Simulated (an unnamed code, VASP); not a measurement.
**Os: VASP beside the unnamed code**

Contents of INCAR:

```
ALGO = Normal ; EDIFF = 1E-7
ENCUT = 520 ; ISIF = 2
ISMEAR = 0 ; LASPH = T
LCHARG = T ; LELF = T
LREAL = F ; LVHAR = T
LWAVE = F ; NBANDS = 15
NELM = 60 ; PREC = Accurate
SIGMA = 1.0
```

KPOINTS

```
k-points
0
Gamma
  13 13 8
```

Contents of POSCAR:

```
Os
1.0
    2.7175247593      0.0000000000      0.0000000000
   -1.3587623796      2.3534454770      0.0000000000
    0.0000000000      0.0000000000      4.2844606214
Os
2
Direct
    0.3333333333      0.6666666667      0.2500000000
    0.6666666667      0.3333333333      0.7500000000
```

Input for the unnamed code:

```yaml
crystal:
  lattice:
    - [2.7175247593, 0.0, 0.0]
    - [-1.3587623796, 2.353445477, 0.0]
    - [0.0, 0.0, 4.2844606214]
  atoms:
    - { symbol: Os, position: [0.3333333333, 0.6666666667, 0.25] }
    - { symbol: Os, position: [0.6666666667, 0.3333333333, 0.75] }
hamiltonian:
  xc: lda
  pseudopotentials:
    kind: paw
    paw:
      Os: "pseudopotentials/Os.paw"
basis:
  ecutwfc: 420
  fft_grid_basis: typed
kpoints:
  mp_grid: { grid: [13, 13, 8], shift: [0, 0, 0] }
magnetization:
  spin_polarized: false
scf:
  occupations: { method: gaussian, width: 1.0 }
  lower_state_search: "off"
output:
  stress: true
  write_density: true
  write_potential: true
  elf: true
  volumetric_format: npy
```

Alike in both runs: task single point; functional LDA; k mesh 13 × 13 × 8; occupations gaussian, width 1 eV; no spin polarisation.

```csv
,VASP,unnamed code
version,VASP 6.6.1,unnamed code
potentials or method,"VASP PAW LDA potentials, release 64 (Os), cutoff 520 eV","plane waves (420 eV) with PAW, scalar-relativistic"
valence electrons in the cell,16,32
```

The unnamed code gave:

```
pressure (GPa)                                                : 2.8
traceless stress, the component that is largest in VASP (GPa) : 1.88
```

**Question.** Which values does VASP return?

**Answer.** Pressure (GPa): 3.9; traceless stress, the component that is largest in VASP (GPa): 1.79.

LDA's correlation is that of Perdew and Zunger in VASP and of Perdew and Wang (1992) in the unnamed code. VASP's potentials hold 16 valence electrons a cell and the unnamed code's 32, so a difference there can come from the potentials and not from the codes.

Spin-orbit coupling is off throughout.

Cost of the runs:

|  | VASP | unnamed code |
| --- | --- | --- |
| wall time | not given | 1.6 s |
| run on | 1 core | 2 threads |
| processor | Intel Xeon Platinum 8259CL (Skylake/Cascade Lake) | Arm Neoverse V2 |
| launch command | `mpirun -np 1 vasp_std > vasp.out` | `dft run input.yaml --threads 2 --pin off --max-ram 5120MiB --backend cpu --events-out ev --progress --plain --runs-dir out` |

Each run was timed once on a host shared with other jobs, which can slow it. A time includes anything else that the run computed. The unnamed code was a development build.
